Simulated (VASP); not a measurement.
# Eu (Fm-3m) in VASP: a series of runs, part 2 of 2

VASP 6.6.1. Earlier steps stand in the parts before.

**3. Electric field gradients, PBE, collinear spin, ferromagnetic start**

INCAR

```
SYSTEM = Eu
  PREC = Accurate
  ENCUT = 520
  EDIFF = 1E-8
  ISMEAR = -1
  SIGMA = 0.03
  LREAL = .FALSE.
  LASPH = .TRUE.
  NELM = 150
  ALGO = Normal
  ISIF = 2
  LWAVE = .FALSE.
  LCHARG = .FALSE.
  ISPIN = 2
  MAGMOM = 7
  LORBIT = 11
  LMAXMIX = 6
  GGA = PE
  LEFG = .TRUE.
  NBANDS = 18
```

KPOINTS

```
Automatic mesh
0
G
  12 12 12
  0 0 0
```

POSCAR

```
Eu
1.0
    0.0000000000      2.7418205909      2.7418205909
    2.7418205909      0.0000000000      2.7418205909
    2.7418205909      2.7418205909      0.0000000000
Eu
1
Direct
    0.0000000000      0.0000000000      0.0000000000
```

Potentials or basis: VASP PAW PBE potentials, release 64 (Eu).

Command:

```bash
$ cat potpaw_PBE.64/Eu/POTCAR > POTCAR
$ mpirun -np 1 vasp_std > vasp.out
```

OUTCAR:

```text
SYSTEM = Eu
   PREC = Accurate
   ENCUT = 520
   EDIFF = 1E-8
   ISMEAR = -1
   LREAL = .FALSE.
   LASPH = .TRUE.
   NELM = 150
   ISIF = 2
   ISPIN = 2
   LORBIT = 11
   GGA = PE

 ion  position               nearest neighbor table
   1  0.000  0.000  0.000-

  LATTYP: Found a face centered cubic cell.
 ALAT       =     5.4836411818

  Lattice vectors:

 A1 = (   0.0000000000,   2.7418205909,   2.7418205909)
 A2 = (   2.7418205909,   0.0000000000,   2.7418205909)
 A3 = (   2.7418205909,   2.7418205909,   0.0000000000)

Analysis of symmetry for initial positions (statically):
=====================================================================
 Subroutine PRICEL returns:
 Original cell was already a primitive cell.

 Routine SETGRP: Setting up the symmetry group for a
 face centered cubic supercell.

 Subroutine GETGRP returns: Found 48 space group operations
 (whereof 48 operations were pure point group operations)
 out of a pool of 48 trial point group operations.

The static configuration has the point symmetry O_h .

Analysis of symmetry for dynamics (positions and initial velocities):
=====================================================================
 Subroutine PRICEL returns:
 Original cell was already a primitive cell.

 Routine SETGRP: Setting up the symmetry group for a
 face centered cubic supercell.

 Subroutine GETGRP returns: Found 48 space group operations
 (whereof 48 operations were pure point group operations)
 out of a pool of 48 trial point group operations.

The dynamic configuration has the point symmetry O_h .

Analysis of structural, dynamic, and magnetic symmetry:
=====================================================================
 Subroutine PRICEL returns:
 Original cell was already a primitive cell.

 Routine SETGRP: Setting up the symmetry group for a
 face centered cubic supercell.

 Subroutine GETGRP returns: Found 48 space group operations
 (whereof 48 operations were pure point group operations)
 out of a pool of 48 trial point group operations.

The overall configuration has the point symmetry O_h .

 Subroutine INISYM returns: Found 48 space group operations
 (whereof 48 operations are pure point group operations),
 and found     1 'primitive' translations

----------------------------------------------------------------------------------------

                                     Primitive cell

  volume of cell :      41.2237

  direct lattice vectors                    reciprocal lattice vectors
     0.000000000  2.741820591  2.741820591    -0.182360582  0.182360582  0.182360582
     2.741820591  0.000000000  2.741820591     0.182360582 -0.182360582  0.182360582
     2.741820591  2.741820591  0.000000000     0.182360582  0.182360582 -0.182360582

  length of vectors
     3.877519865  3.877519865  3.877519865     0.315857794  0.315857794  0.315857794

  position of ions in fractional coordinates (direct lattice)
     0.000000000  0.000000000  0.000000000

  ion indices of the primitive-cell ions
   primitive index   ion index
                 1           1

[... 91 lines left out ...]
     AMIX_MAG =   1.60;   BMIX_MAG =  1.00
  volume/ion in A,a.u.               =      41.22       278.19
  Fermi-wavevector in a.u.,A,eV,Ry     =   1.218546  2.302719 20.202686  1.484856
  Thomas-Fermi vector in A             =   2.353829
   LORBIT       =     11    0 simple, 1 ext, 2 COOP (PROOUT), +10 PAW based schemes
   GGA     = PE    functional components
   LHFCALC =     F    Hartree Fock is set to
   AEXX    =    0.0000 exact exchange contribution
   IVDW    =     0    specifies the selected vdW correction
   LEPSILON=     F    determine dielectric tensor
   LRPA    =     F    only Hartree local field effects (RPA)
 spin polarized calculation
  energy-cutoff  :      520.00
  volume of cell :       41.22
 maximum number of plane-waves:      1125
 NGX is ok and might be reduce to    30
   NGX = 15   NGY = 15   NGZ = 15

 number of electron      16.9999995 magnetization       7.5503375

 Free energy of the ion-electron system (eV)
  ---------------------------------------------------
  ext. energy  EPLUGINS =         0.00000000
  ---------------------------------------------------
  free energy    TOTEN  =       -11.46498494 eV

  energy without entropy =      -11.46074141  energy(sigma->0) =      -11.46286317

 E-fermi :   2.1353     XC(G=0):  -8.8882

 val. band max:        2.1291076812   @ k =   0.3333   0.3333   0.0000
 cond. band min:       2.1764232439   @ k =   0.4167   0.3333   0.0833
 fundamental gap:      0.0473155627
 Fermi energy:         2.1352720528

 spin component 1

 k-point     1 :       0.0000    0.0000    0.0000
  band No.  band energies     occupation
      1     -39.4494      1.00000
      2     -17.9941      1.00000
      3     -17.9941      1.00000
      4     -17.9941      1.00000
      5      -2.3364      1.00000
      6       1.5633      1.00000
[... 493 lines left out ...]
     17       7.6977      0.00000
     18       8.8090      0.00000

 [... further k-points ...]

 spin component 2

 k-point     1 :       0.0000    0.0000    0.0000
  band No.  band energies     occupation
      1     -36.2880      1.00000
      2     -15.6111      1.00000
      3     -15.6111      1.00000
      4     -15.6111      1.00000
      5      -1.2998      1.00000
      6       5.1100      0.00000
[... 493 lines left out ...]
     17       9.1282      0.00000
     18      10.2198      0.00000

 [... further k-points ...]

------------------------ aborting loop because EDIFF is reached ----------------------------------------

  FORCE on cell =-STRESS in cart. coord.  units (eV):
  Direction    XX          YY          ZZ          XY          YZ          ZX
  --------------------------------------------------------------------------------------
  -------------------------------------------------------------------------------------
  Total       -0.0536671     -0.0536671     -0.0536671      0.0000000      0.0000000      0.0000000
  in kB       -2.0857941     -2.0857941     -2.0857941      0.0000000      0.0000000      0.0000000
  external PRESSURE =      -2.0857941 kB  Pullay stress =       0.0000000 kB

 VOLUME and BASIS-vectors are now :
 -----------------------------------------------------------------------------
  energy-cutoff  :      520.00
  volume of cell :       41.22
      direct lattice vectors                 reciprocal lattice vectors
     0.000000000  2.741820591  2.741820591    -0.182360582  0.182360582  0.182360582
     2.741820591  0.000000000  2.741820591     0.182360582 -0.182360582  0.182360582
     2.741820591  2.741820591  0.000000000     0.182360582  0.182360582 -0.182360582

 POSITION                                       TOTAL-FORCE (eV/Angst)
 -----------------------------------------------------------------------------------
      0.00000      0.00000      0.00000         0.000000      0.000000      0.000000
 -----------------------------------------------------------------------------------
    total drift:                               -0.000000     -0.000000      0.000000

  FREE ENERGIE OF THE ION-ELECTRON SYSTEM (eV)
  ---------------------------------------------------
  free  energy   TOTEN  =       -11.4649849390 eV

  energy  without entropy=      -11.4607414060  energy(sigma->0) =      -11.46286317

 Electric field gradients (V/A^2)
---------------------------------------------------------------------
 ion       V_xx      V_yy      V_zz      V_xy      V_xz      V_yz
---------------------------------------------------------------------
   1      -0.000     0.000     0.000    -0.000    -0.000    -0.000
---------------------------------------------------------------------

 Electric field gradients after diagonalization (V/A^2)
 (convention: |V_zz| > |V_xx| > |V_yy|)
----------------------------------------------------------------------
 ion       V_xx      V_yy      V_zz     asymmetry (V_yy - V_xx)/ V_zz
----------------------------------------------------------------------
   1       0.000     0.000    -0.000       0.000
----------------------------------------------------------------------

           NMR quadrupolar parameters

 Cq : quadrupolar parameter    Cq=e*Q*V_zz/h
 eta: asymmetry parameters     (V_yy - V_xx)/ V_zz
 Q  : nuclear electric quadrupole moment in mb (millibarn)
----------------------------------------------------------------------
 ion       Cq(MHz)       eta       Q (mb)
----------------------------------------------------------------------
   1      -0.000       0.000       1.000
----------------------------------------------------------------------

 total charge

# of ion       s       p       d       f       tot
--------------------------------------------------
    1        2.084   5.706   0.326   6.627  14.742

 magnetization (x)

# of ion       s       p       d       f       tot
--------------------------------------------------
    1        0.001  -0.085   0.200   6.625   6.741
```

OSZICAR:

```text
N       E                     dE             d eps       ncg     rms          rms(c)
DAV:   1     0.104040603307E+03    0.10404E+03   -0.66826E+03  6408   0.416E+03
DAV:   2     0.683875025539E+01   -0.97202E+02   -0.85885E+02  6686   0.278E+02
DAV:   3    -0.755430918824E+01   -0.14393E+02   -0.14129E+02  7854   0.992E+01
[... 11 lines left out ...]
DAV:  15    -0.114649836221E+02    0.20398E-05   -0.21744E-05  7970   0.980E-02    0.548E-02
DAV:  16    -0.114649842543E+02   -0.63218E-06   -0.32793E-06  8758   0.410E-02    0.125E-02
DAV:  17    -0.114649848205E+02   -0.56623E-06   -0.87163E-07  9118   0.160E-02    0.545E-03
DAV:  18    -0.114649849299E+02   -0.10931E-06   -0.94274E-08  8752   0.275E-03    0.301E-03
DAV:  19    -0.114649849390E+02   -0.90881E-08   -0.62882E-08  7410   0.227E-03
   1 F= -.11464985E+02 E0= -.11462863E+02  d E =-.424353E-02  mag=     7.5502
```

stdout:

```text
POSCAR found type information on POSCAR Eu
 POSCAR found :  1 types and       1 ions
 scaLAPACK will be used
 LDA part: xc-table for (Slater+PW92), standard interpolation
 POSCAR, INCAR and KPOINTS ok, starting setup
 FFT: planning ... GRIDC
 FFT: planning ... GRID_SOFT
 FFT: planning ... GRID
 WAVECAR not read
 entering main loop
ion   1
```

Run time: 94 s. Hardware: 1 thread of Intel Xeon Platinum 8559C (Emerald Rapids), shared host; peak memory 0.26 GiB.

Results:

* Free energy: -11.4650 eV
* Pressure: -0.2 GPa
* Net moment: 7.55 μB per cell
* Site moments: Eu +6.74 μB
* Largest electric field gradient by atom: under 0.05 V/Å² on every atom
* Valence electrons inside the program's atomic spheres: Eu 14.74

Caveat: spin-orbit coupling is left out, which moves the levels of the heavy elements; semilocal functionals describe open f shells poorly, which spoils levels, moments and volumes. The state reached can hang on the start; a lower one may exist.

**4. Electric field gradients, PBE, collinear spin, ferromagnetic start (42.05 Å³/atom)**

This run uses another cell than the first one, of 42.05 Å³/atom.

INCAR is that of step 3.

KPOINTS is that of step 3.

POSCAR

```
Eu
1.0
    0.0000000000      2.7599788724      2.7599788724
    2.7599788724      0.0000000000      2.7599788724
    2.7599788724      2.7599788724      0.0000000000
Eu
1
Direct
    0.0000000000      0.0000000000      0.0000000000
```

Potentials or basis: VASP PAW PBE potentials, release 64 (Eu).

Command:

```bash
$ cat potpaw_PBE.64/Eu/POTCAR > POTCAR
$ mpirun -np 1 vasp_std > vasp.out
```

OUTCAR:

```text
SYSTEM = Eu
   PREC = Accurate
   ENCUT = 520
   EDIFF = 1E-8
   ISMEAR = -1
   LREAL = .FALSE.
   LASPH = .TRUE.
   NELM = 150
   ISIF = 2
   ISPIN = 2
   LORBIT = 11
   GGA = PE

 ion  position               nearest neighbor table
   1  0.000  0.000  0.000-

  LATTYP: Found a face centered cubic cell.
 ALAT       =     5.5199577448

  Lattice vectors:

 A1 = (   0.0000000000,   2.7599788724,   2.7599788724)
 A2 = (   2.7599788724,   0.0000000000,   2.7599788724)
 A3 = (   2.7599788724,   2.7599788724,   0.0000000000)

Analysis of symmetry for initial positions (statically):
=====================================================================
 Subroutine PRICEL returns:
 Original cell was already a primitive cell.

 Routine SETGRP: Setting up the symmetry group for a
 face centered cubic supercell.

 Subroutine GETGRP returns: Found 48 space group operations
 (whereof 48 operations were pure point group operations)
 out of a pool of 48 trial point group operations.

The static configuration has the point symmetry O_h .

Analysis of symmetry for dynamics (positions and initial velocities):
=====================================================================
 Subroutine PRICEL returns:
 Original cell was already a primitive cell.

 Routine SETGRP: Setting up the symmetry group for a
 face centered cubic supercell.

 Subroutine GETGRP returns: Found 48 space group operations
 (whereof 48 operations were pure point group operations)
 out of a pool of 48 trial point group operations.

The dynamic configuration has the point symmetry O_h .

Analysis of structural, dynamic, and magnetic symmetry:
=====================================================================
 Subroutine PRICEL returns:
 Original cell was already a primitive cell.

 Routine SETGRP: Setting up the symmetry group for a
 face centered cubic supercell.

 Subroutine GETGRP returns: Found 48 space group operations
 (whereof 48 operations were pure point group operations)
 out of a pool of 48 trial point group operations.

The overall configuration has the point symmetry O_h .

 Subroutine INISYM returns: Found 48 space group operations
 (whereof 48 operations are pure point group operations),
 and found     1 'primitive' translations

----------------------------------------------------------------------------------------

                                     Primitive cell

  volume of cell :      42.0482

  direct lattice vectors                    reciprocal lattice vectors
     0.000000000  2.759978872  2.759978872    -0.181160807  0.181160807  0.181160807
     2.759978872  0.000000000  2.759978872     0.181160807 -0.181160807  0.181160807
     2.759978872  2.759978872  0.000000000     0.181160807  0.181160807 -0.181160807

  length of vectors
     3.903199553  3.903199553  3.903199553     0.313779722  0.313779722  0.313779722

  position of ions in fractional coordinates (direct lattice)
     0.000000000  0.000000000  0.000000000

  ion indices of the primitive-cell ions
   primitive index   ion index
                 1           1

[... 91 lines left out ...]
     AMIX_MAG =   1.60;   BMIX_MAG =  1.00
  volume/ion in A,a.u.               =      42.05       283.76
  Fermi-wavevector in a.u.,A,eV,Ry     =   1.210530  2.287569 19.937728  1.465382
  Thomas-Fermi vector in A             =   2.346073
   LORBIT       =     11    0 simple, 1 ext, 2 COOP (PROOUT), +10 PAW based schemes
   GGA     = PE    functional components
   LHFCALC =     F    Hartree Fock is set to
   AEXX    =    0.0000 exact exchange contribution
   IVDW    =     0    specifies the selected vdW correction
   LEPSILON=     F    determine dielectric tensor
   LRPA    =     F    only Hartree local field effects (RPA)
 spin polarized calculation
  energy-cutoff  :      520.00
  volume of cell :       42.05
 maximum number of plane-waves:      1158
 NGX is ok and might be reduce to    30
   NGX = 15   NGY = 15   NGZ = 15

 number of electron      16.9999997 magnetization       7.5528978

 Free energy of the ion-electron system (eV)
  ---------------------------------------------------
  ext. energy  EPLUGINS =         0.00000000
  ---------------------------------------------------
  free energy    TOTEN  =       -11.46359381 eV

  energy without entropy =      -11.45920035  energy(sigma->0) =      -11.46139708

 E-fermi :   2.0606     XC(G=0):  -8.8085

 val. band max:        2.0598638685   @ k =  -0.4167   0.4167   0.1667
 cond. band min:       2.0634114640   @ k =   0.3333   0.3333   0.0000
 fundamental gap:      0.0035475955
 Fermi energy:         2.0606001523

 spin component 1

 k-point     1 :       0.0000    0.0000    0.0000
  band No.  band energies     occupation
      1     -39.5379      1.00000
      2     -18.0980      1.00000
      3     -18.0980      1.00000
      4     -18.0980      1.00000
      5      -2.3806      1.00000
      6       1.4966      1.00000
[... 493 lines left out ...]
     17       7.5149      0.00000
     18       8.5869      0.00000

 [... further k-points ...]

 spin component 2

 k-point     1 :       0.0000    0.0000    0.0000
  band No.  band energies     occupation
      1     -36.3748      1.00000
      2     -15.7167      1.00000
      3     -15.7167      1.00000
      4     -15.7167      1.00000
      5      -1.3587      1.00000
      6       5.0128      0.00000
[... 493 lines left out ...]
     17       8.9364      0.00000
     18       9.9854      0.00000

 [... further k-points ...]

------------------------ aborting loop because EDIFF is reached ----------------------------------------

  FORCE on cell =-STRESS in cart. coord.  units (eV):
  Direction    XX          YY          ZZ          XY          YZ          ZX
  --------------------------------------------------------------------------------------
  -------------------------------------------------------------------------------------
  Total       -0.1352344     -0.1352344     -0.1352344     -0.0000000     -0.0000000      0.0000000
  in kB       -5.1528856     -5.1528856     -5.1528856     -0.0000000     -0.0000000      0.0000000
  external PRESSURE =      -5.1528856 kB  Pullay stress =       0.0000000 kB

 VOLUME and BASIS-vectors are now :
 -----------------------------------------------------------------------------
  energy-cutoff  :      520.00
  volume of cell :       42.05
      direct lattice vectors                 reciprocal lattice vectors
     0.000000000  2.759978872  2.759978872    -0.181160807  0.181160807  0.181160807
     2.759978872  0.000000000  2.759978872     0.181160807 -0.181160807  0.181160807
     2.759978872  2.759978872  0.000000000     0.181160807  0.181160807 -0.181160807

 POSITION                                       TOTAL-FORCE (eV/Angst)
 -----------------------------------------------------------------------------------
      0.00000      0.00000      0.00000         0.000000      0.000000      0.000000
 -----------------------------------------------------------------------------------
    total drift:                               -0.000000     -0.000000      0.000000

  FREE ENERGIE OF THE ION-ELECTRON SYSTEM (eV)
  ---------------------------------------------------
  free  energy   TOTEN  =       -11.4635938087 eV

  energy  without entropy=      -11.4592003465  energy(sigma->0) =      -11.46139708

 Electric field gradients (V/A^2)
---------------------------------------------------------------------
 ion       V_xx      V_yy      V_zz      V_xy      V_xz      V_yz
---------------------------------------------------------------------
   1       0.000     0.000    -0.000    -0.001    -0.001    -0.001
---------------------------------------------------------------------

 Electric field gradients after diagonalization (V/A^2)
 (convention: |V_zz| > |V_xx| > |V_yy|)
----------------------------------------------------------------------
 ion       V_xx      V_yy      V_zz     asymmetry (V_yy - V_xx)/ V_zz
----------------------------------------------------------------------
   1       0.001     0.001    -0.001       0.000
----------------------------------------------------------------------

           NMR quadrupolar parameters

 Cq : quadrupolar parameter    Cq=e*Q*V_zz/h
 eta: asymmetry parameters     (V_yy - V_xx)/ V_zz
 Q  : nuclear electric quadrupole moment in mb (millibarn)
----------------------------------------------------------------------
 ion       Cq(MHz)       eta       Q (mb)
----------------------------------------------------------------------
   1      -0.000       0.000       1.000
----------------------------------------------------------------------

 total charge

# of ion       s       p       d       f       tot
--------------------------------------------------
    1        2.083   5.707   0.316   6.632  14.739

 magnetization (x)

# of ion       s       p       d       f       tot
--------------------------------------------------
    1        0.001  -0.086   0.196   6.631   6.741
```

stdout:

```text
POSCAR found type information on POSCAR Eu
 POSCAR found :  1 types and       1 ions
 scaLAPACK will be used
 LDA part: xc-table for (Slater+PW92), standard interpolation
 POSCAR, INCAR and KPOINTS ok, starting setup
 FFT: planning ... GRIDC
 FFT: planning ... GRID_SOFT
 FFT: planning ... GRID
 WAVECAR not read
 entering main loop
ion   1
```

It took 1.8 min on 1 thread of Intel Xeon Platinum 8559C (Emerald Rapids), shared host; peak memory 0.26 GiB.

What came out:

```yaml
Free_energy: -11.4636 eV
Pressure: -0.5 GPa
Net_moment: 7.55 μB per cell
Site_moments: Eu +6.74 μB
Largest_electric_field_gradient_by_atom: under 0.05 V/Å² on every atom
Valence_electrons_inside_the_program's_atomic_spheres: Eu 14.74
```

Caveat: spin-orbit coupling is left out, which moves the levels of the heavy elements; semilocal functionals describe open f shells poorly, which spoils levels, moments and volumes.
